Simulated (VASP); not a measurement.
# Ge2Sb2Te5 (P-3m1) in VASP: further runs

Runs on Ge2Sb2Te5. Level: PBE. Tasks: single point.

Program: VASP 6.6.1. These are calculated values, not measurements. Logs are shortened: lines on timing, memory, paths and dates and some standing lists are left out, and cuts for length are marked.

## Step 1: The cell of the first run

The structure is trigonal, space group P-3m1 (No. 164). Conventional cell: a = 3.965 Å, b = 3.965 Å, c = 18.689 Å, α = 90.00°, β = 90.00°, γ = 120.00°. Within 3.6 Å of Ge (site symmetry 3m) lie 6 Te at 2.72 to 3.24 Å. Sb (site symmetry 3m) has 6 Te at 2.91 to 3.10 Å within 3.8 Å. Te (site symmetry -3m) has 6 Sb at 3.10 Å and 6 Te at 3.97 Å within 4.1 Å. Within 3.8 Å of Te (site symmetry 3m) lie 3 Sb at 2.91 Å and 3 Ge at 3.24 Å. Within 3.6 Å of Te (site symmetry 3m) lie 3 Ge at 2.72 Å.

## Step 2: Single point, PBE

File INCAR:

```
SYSTEM = Ge2Sb2Te5
PREC     = Accurate       ! precision mode
ENCUT    = 520            ! plane-wave cutoff, eV
EDIFF    = 1E-6           ! SCF threshold, eV
ISMEAR   = 0              ! smearing method
SIGMA    = 0.03           ! smearing width, eV
LREAL    = .FALSE.        ! projectors in reciprocal space
LASPH    = .TRUE.         ! aspherical terms in the spheres
NELM     = 100            ! most SCF steps
ALGO     = Fast           ! electronic algorithm
ISIF     = 2              ! what is computed and relaxed
LWAVE    = .FALSE.        ! write WAVECAR
LCHARG   = .FALSE.        ! write CHGCAR
GGA      = PE             ! functional
NBANDS   = 44             ! bands
```

File KPOINTS:

```
regular mesh
0
G
  9 9 2
  0 0 0
```

File POSCAR:

```
Ge2Sb2Te5
1.0
    3.9655000000      0.0000000000      0.0000000000
   -1.9827500000      3.4342237387      0.0000000000
    0.0000000000      0.0000000000     18.6894000000
Ge Sb Te
2 2 5
Direct
    0.0000000000      0.0000000000      0.3314713560
    0.0000000000      0.0000000000      0.6685286440
    0.3333333333      0.6666666667      0.1121550832
    0.6666666667      0.3333333333      0.8878449168
    0.0000000000      0.0000000000      0.0000000000
    0.3333333333      0.6666666667      0.7913602895
    0.6666666667      0.3333333333      0.2086397105
    0.3333333333      0.6666666667      0.4097504733
    0.6666666667      0.3333333333      0.5902495267
```

Potentials or basis: VASP PAW PBE potentials, release 64 (Ge_d, Sb, Te).

On the command line:

```bash
cat potpaw_PBE.64/Ge_d/POTCAR potpaw_PBE.64/Sb/POTCAR potpaw_PBE.64/Te/POTCAR > POTCAR
mpirun -np 1 vasp_std > vasp.out
```

OUTCAR:

```text
SYSTEM = Ge2Sb2Te5
   PREC = Accurate
   ENCUT = 520
   EDIFF = 1E-6
   ISMEAR = 0
   LREAL = .FALSE.
   LASPH = .TRUE.
   NELM = 100
   ISIF = 2
   GGA = PE

 ion  position               nearest neighbor table
   1  0.000  0.000  0.331-   8 2.72   8 2.72   8 2.72   7 3.24   7 3.24   7 3.24
   2  0.000  0.000  0.669-   9 2.72   9 2.72   9 2.72   6 3.24   6 3.24   6 3.24
   3  0.333  0.667  0.112-   7 2.91   7 2.91   7 2.91   5 3.10   5 3.10   5 3.10
   4  0.667  0.333  0.888-   6 2.91   6 2.91   6 2.91   5 3.10   5 3.10   5 3.10
   5  0.000  0.000  0.000-   3 3.10   4 3.10   3 3.10   4 3.10   4 3.10   3 3.10
   6  0.333  0.667  0.791-   4 2.91   4 2.91   4 2.91   2 3.24   2 3.24   2 3.24
   7  0.667  0.333  0.209-   3 2.91   3 2.91   3 2.91   1 3.24   1 3.24   1 3.24
   8  0.333  0.667  0.410-   1 2.72   1 2.72   1 2.72
   9  0.667  0.333  0.590-   2 2.72   2 2.72   2 2.72

  LATTYP: Found a hexagonal cell.
 ALAT       =     3.9655000000
 C/A-ratio  =     4.7129996217

  Lattice vectors:

 A1 = (   3.9655000000,   0.0000000000,   0.0000000000)
 A2 = (  -1.9827500000,   3.4342237387,   0.0000000000)
 A3 = (   0.0000000000,   0.0000000000,  18.6894000000)

Analysis of symmetry for initial positions (statically):
=====================================================================
 Subroutine PRICEL returns:
 Original cell was already a primitive cell.

 Routine SETGRP: Setting up the symmetry group for a
 hexagonal supercell.

 Subroutine GETGRP returns: Found 12 space group operations
 (whereof 12 operations were pure point group operations)
 out of a pool of 24 trial point group operations.

The static configuration has the point symmetry D_3d.

Analysis of symmetry for dynamics (positions and initial velocities):
=====================================================================
 Subroutine PRICEL returns:
 Original cell was already a primitive cell.

 Routine SETGRP: Setting up the symmetry group for a
 hexagonal supercell.

 Subroutine GETGRP returns: Found 12 space group operations
 (whereof 12 operations were pure point group operations)
 out of a pool of 24 trial point group operations.

The dynamic configuration has the point symmetry D_3d.

 Subroutine INISYM returns: Found 12 space group operations
 (whereof 12 operations are pure point group operations),
 and found     1 'primitive' translations

----------------------------------------------------------------------------------------

                                     Primitive cell

  volume of cell :     254.5200

  direct lattice vectors                    reciprocal lattice vectors
     3.965500000  0.000000000  0.000000000     0.252175009  0.145593310  0.000000000
    -1.982750000  3.434223739  0.000000000     0.000000000  0.291186619  0.000000000
     0.000000000  0.000000000 18.689400000     0.000000000  0.000000000  0.053506266

  length of vectors
     3.965500000  3.965500000 18.689400000     0.291186619  0.291186619  0.053506266

  position of ions in fractional coordinates (direct lattice)
     0.000000000  0.000000000  0.331471356
     0.000000000  0.000000000  0.668528644
     0.333333333  0.666666667  0.112155083
     0.666666667  0.333333333  0.887844917
     0.000000000  0.000000000  0.000000000
     0.333333333  0.666666667  0.791360289
     0.666666667  0.333333333  0.208639711
     0.333333333  0.666666667  0.409750473
     0.666666667  0.333333333  0.590249527

  ion indices of the primitive-cell ions
   primitive index   ion index
                 1           1
                 2           2
                 3           3
                 4           4
                 5           5
                 6           6
                 7           7
                 8           8
                 9           9

----------------------------------------------------------------------------------------

 KPOINTS: regular mesh

Automatic generation of k-mesh.
 Grid dimensions read from file:
 generate k-points for:    9    9    2

 Generating k-lattice:

  Cartesian coordinates                     Fractional coordinates (reciprocal lattice)
     0.028019445  0.016177034  0.000000000     0.111111111 -0.000000000  0.000000000
     0.000000000  0.032354069  0.000000000     0.000000000  0.111111111  0.000000000
     0.000000000  0.000000000  0.026753133     0.000000000  0.000000000  0.500000000

  Length of vectors
     0.032354069  0.032354069  0.026753133

  Shift w.r.t. Gamma in fractional coordinates (k-lattice)
     0.000000000  0.000000000  0.000000000

 Subroutine IBZKPT returns following result:
 ===========================================

 Found     24 irreducible k-points:

 Following reciprocal coordinates:
            Coordinates               Weight
  0.000000  0.000000  0.000000      1.000000
  0.111111  0.000000  0.000000      6.000000
  0.222222  0.000000  0.000000      6.000000
  0.333333  0.000000  0.000000      6.000000
  0.444444  0.000000  0.000000      6.000000
  0.111111  0.111111  0.000000      6.000000
[... 16 lines left out ...]
  0.333333  0.222222  0.500000     12.000000
  0.333333  0.333333  0.500000      2.000000
   k-points           NKPTS =     24   k-points in BZ     NKDIM =     24   number of bands    NBANDS=     44
   number of dos      NEDOS =    301   number of ions     NIONS =      9
   total plane-waves  NPLWV = 126000
   dimension x,y,z NGX =    30 NGY =   30 NGZ =  140
   dimension x,y,z NGXF=    60 NGYF=   60 NGZF=  280
   ions per type =               2   2   5
   NGX,Y,Z   is equivalent  to a cutoff of  12.58, 12.58, 12.45 a.u.
   NGXF,Y,Z  is equivalent  to a cutoff of  25.15, 25.15, 24.91 a.u.
 SYSTEM =  Ge2Sb2Te5
   PREC   = accura    normal or accurate (medium, high low for compatibility)
   ISTART =      0    job   : 0-new  1-cont  2-samecut
   ICHARG =      2    charge: 1-file 2-atom 10-const
   ISPIN  =      1    spin polarized calculation?
   LNONCOLLINEAR =      F non collinear calculations
   LSORBIT =      F    spin-orbit coupling
   LASPH  =      T    aspherical Exc in radial PAW
   ENCUT  =  520.0 eV  38.22 Ry    6.18 a.u.   7.37  7.37 34.75*2*pi/ulx,y,z
   NELM   =    100;   NELMIN=  2; NELMDL= -5     # of ELM steps
   EDIFF  = 0.1E-05   stopping-criterion for ELM
   LREAL  =      F    real-space projection
   EDIFFG = 0.1E-04   stopping-criterion for IOM
   NSW    =      0    number of steps for IOM
   IBRION =     -1    ionic relax: 0-MD 1-quasi-New 2-CG
   NFREE  =      0    steps in history (QN), initial steepest desc. (CG)
   ISIF   =      2    stress and relaxation
   ISYM   =      2    0-nonsym 1-usesym 2-fastsym
   POTIM  = 0.5000    time-step for ionic-motion
   TEBEG  =    0.0;   TEEND  =   0.0 temperature during run
   PSTRESS=    0.0 pullay stress
   NELECT =      68.0000    total number of electrons
   NUPDOWN=      -1.0000    fix difference up-down
   EMIN   =  10.00;   EMAX   =-10.00  energy-range for DOS
   EFERMI =   0.00;   METHOD = LEGACY
   ISMEAR =     0;   SIGMA  =   0.03  broadening in eV -4-tet -1-fermi 0-gaus
   EFERMI_NEDOS =   21; number of points for ismear=-14 and -15
   IALGO  =     68    algorithm
   IMIX   =      4    mixing-type and parameters
     AMIX     =   0.40;   BMIX     =  1.00
     AMIX_MAG =   1.60;   BMIX_MAG =  1.00
  volume/ion in A,a.u.               =      28.28       190.84
  Fermi-wavevector in a.u.,A,eV,Ry     =   1.054396  1.992520 15.126296  1.111751
  Thomas-Fermi vector in A             =   2.189555
   LORBIT       =      0    0 simple, 1 ext, 2 COOP (PROOUT), +10 PAW based schemes
   GGA     = PE    functional components
   LHFCALC =     F    Hartree Fock is set to
   AEXX    =    0.0000 exact exchange contribution
   IVDW    =     0    specifies the selected vdW correction
   LEPSILON=     F    determine dielectric tensor
   LRPA    =     F    only Hartree local field effects (RPA)
 non-spin polarized calculation
 RMM-DIIS sequential band-by-band and
 Gauss-broadening in eV      SIGMA  =   0.03
  energy-cutoff  :      520.00
  volume of cell :      254.52
 maximum number of plane-waves:      6939
 NGX is ok and might be reduce to    30

 number of electron      68.0000015 magnetization

 Free energy of the ion-electron system (eV)
  ---------------------------------------------------
  ext. energy  EPLUGINS =         0.00000000
  ---------------------------------------------------
  free energy    TOTEN  =       -33.07073362 eV

  energy without entropy =      -33.06946856  energy(sigma->0) =      -33.07010109

 E-fermi :   7.1789     XC(G=0):  -9.6940

 val. band max:        7.1746373929   @ k =   0.3333   0.0000   0.5000
 cond. band min:       7.2259361189   @ k =   0.4444   0.0000   0.5000
 fundamental gap:      0.0512987260
 Fermi energy:         7.1788885136

 k-point     1 :       0.0000    0.0000    0.0000
  band No.  band energies     occupation
      1     -17.7081      2.00000
      2     -17.7081      2.00000
      3     -17.7081      2.00000
      4     -17.7081      2.00000
      5     -17.6901      2.00000
      6     -17.6901      2.00000
[... 36 lines left out ...]
     43       9.6878      0.00000
     44       9.7379      0.00000

 k-point     2 :       0.1111    0.0000    0.0000
  band No.  band energies     occupation
      1     -17.7086      2.00000
      2     -17.7086      2.00000
      3     -17.7075      2.00000
      4     -17.7075      2.00000
      5     -17.6905      2.00000
      6     -17.6905      2.00000
[... 36 lines left out ...]
     43       9.9208      0.00000
     44       9.9649      0.00000

 k-point     3 :       0.2222    0.0000    0.0000
  band No.  band energies     occupation
      1     -17.7099      2.00000
      2     -17.7099      2.00000
      3     -17.7060      2.00000
      4     -17.7060      2.00000
      5     -17.6914      2.00000
      6     -17.6914      2.00000
[... 976 lines left out ...]
     43      10.9938      0.00000
     44      11.3372      0.00000

 k-point    24 :       0.3333    0.3333    0.5000
  band No.  band energies     occupation
      1     -17.7106      2.00000
      2     -17.7106      2.00000
      3     -17.7053      2.00000
      4     -17.7053      2.00000
      5     -17.6915      2.00000
      6     -17.6915      2.00000
[... 36 lines left out ...]
     43      11.5205      0.00000
     44      11.6162      0.00000

------------------------ aborting loop because EDIFF is reached ----------------------------------------

  FORCE on cell =-STRESS in cart. coord.  units (eV):
  Direction    XX          YY          ZZ          XY          YZ          ZX
  --------------------------------------------------------------------------------------
  -------------------------------------------------------------------------------------
  Total       12.3611393     12.3611393      6.5448453     -0.0000000      0.0000000      0.0000000
  in kB       77.8121088     77.8121088     41.1991320     -0.0000000      0.0000000      0.0000000
  external PRESSURE =      65.6077832 kB  Pullay stress =       0.0000000 kB

 VOLUME and BASIS-vectors are now :
 -----------------------------------------------------------------------------
  energy-cutoff  :      520.00
  volume of cell :      254.52
      direct lattice vectors                 reciprocal lattice vectors
     3.965500000  0.000000000  0.000000000     0.252175009  0.145593310  0.000000000
    -1.982750000  3.434223739  0.000000000     0.000000000  0.291186619  0.000000000
     0.000000000  0.000000000 18.689400000     0.000000000  0.000000000  0.053506266

 POSITION                                       TOTAL-FORCE (eV/Angst)
 -----------------------------------------------------------------------------------
      0.00000      0.00000      6.19500        -0.000000      0.000000     -0.477894
      0.00000      0.00000     12.49440         0.000000      0.000000      0.477894
     -0.00000      2.28948      2.09611         0.000000      0.000000     -0.443336
      1.98275      1.14474     16.59329        -0.000000      0.000000      0.443336
      0.00000      0.00000      0.00000         0.000000      0.000000      0.000000
     -0.00000      2.28948     14.79005        -0.000000      0.000000     -0.666663
      1.98275      1.14474      3.89935         0.000000      0.000000      0.666663
     -0.00000      2.28948      7.65799         0.000000      0.000000      0.540422
      1.98275      1.14474     11.03141        -0.000000     -0.000000     -0.540422
 -----------------------------------------------------------------------------------
    total drift:                               -0.000000     -0.000000      0.000000

  FREE ENERGIE OF THE ION-ELECTRON SYSTEM (eV)
  ---------------------------------------------------
  free  energy   TOTEN  =       -33.0707336207 eV

  energy  without entropy=      -33.0694685607  energy(sigma->0) =      -33.07010109
```

Wall time 5.8 min (1 thread of Oxide Virtual Turin-like, shared host); peak memory 0.46 GiB.

Results:

| Item | Value |
| --- | --- |
| Free energy | -33.0707 eV |
| Pressure | 6.6 GPa |
| Largest force | 0.667 eV/Å |
| Band gap on the k mesh | zero (bands 34 and 35 overlap by 0.68 eV) |

Forces on the atoms (eV/Å):
```
Ge   0.000  0.000 -0.478
Ge   0.000  0.000  0.478
Sb   0.000  0.000 -0.443
Sb   0.000  0.000  0.443
Te   0.000  0.000  0.000
Te   0.000  0.000 -0.667
Te   0.000  0.000  0.667
Te   0.000  0.000  0.540
Te   0.000  0.000 -0.540
```

Caveat: the cell stands under pressure; spin-orbit coupling is left out, which moves the levels of the heavy elements; this functional lacks dispersion, which binds layers or chains, so the pressure and a relaxed spacing across them are unreliable.

(Part 1 of 2 ends here.)

The gap in the log of VASP goes by the Fermi energy; the results here count the filled bands.